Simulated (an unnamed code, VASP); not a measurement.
**Two plane-wave programs on TiO2**

```xyz
6
Lattice="4.5922 0.0000 0.0000 0.0000 4.5922 0.0000 0.0000 0.0000 2.9574" Properties=species:S:1:pos:R:3 pbc="T T T"
Ti    0.0000    0.0000    0.0000
Ti    2.2961    2.2961    1.4787
O     1.4004    1.4004    0.0000
O     0.8957    3.6965    1.4787
O     3.1918    3.1918    0.0000
O     3.6965    0.8957    1.4787
```

Alike in both runs: task single point; functional PBEsol; k mesh 4 × 4 × 6; occupations gaussian, width 0.1 eV; no spin polarisation.

|  | VASP | unnamed code |
| --- | --- | --- |
| version | VASP 6.6.1 | unnamed code |
| potentials or method | VASP PAW PBE potentials, release 64 (Ti_sv, O) | scalar-relativistic, plane waves, PAW |
| plane-wave cutoff (eV) | 600 | 420 |
| valence electrons in the cell | 48 | 48 |

The unnamed code gave:

* gap on the k mesh at the Fermi level (eV): 1.86
* least direct gap on the mesh (eV): 1.86
* pressure (GPa): -1.7
* traceless stress, the component that is largest in VASP (GPa): -1.32
* rms of the force components (eV/Å): 0.015

Task: Estimate VASP's values.

Result: gap on the k mesh at the Fermi level (eV): 1.84; least direct gap on the mesh (eV): 1.84; pressure (GPa): -1.3; traceless stress, the component that is largest in VASP (GPa): -1.14; rms of the force components (eV/Å): 0.025.

VASP's potentials were made for PBE, not for PBEsol. Atom by atom the forces differ by 0.010 eV/Å (rms over components).

Time and hardware:

- unnamed code: 1.8 s of wall time on 1 thread of an Intel Xeon Platinum 8488C (Sapphire Rapids), started by `dft run input.yaml --threads 1 --pin off --max-ram 2560MiB --backend cpu --events-out ev --progress --plain --runs-dir out`.

Each run was timed once on a host shared with other jobs, which can slow it. A time includes anything else that the run computed. The unnamed code was a development build.
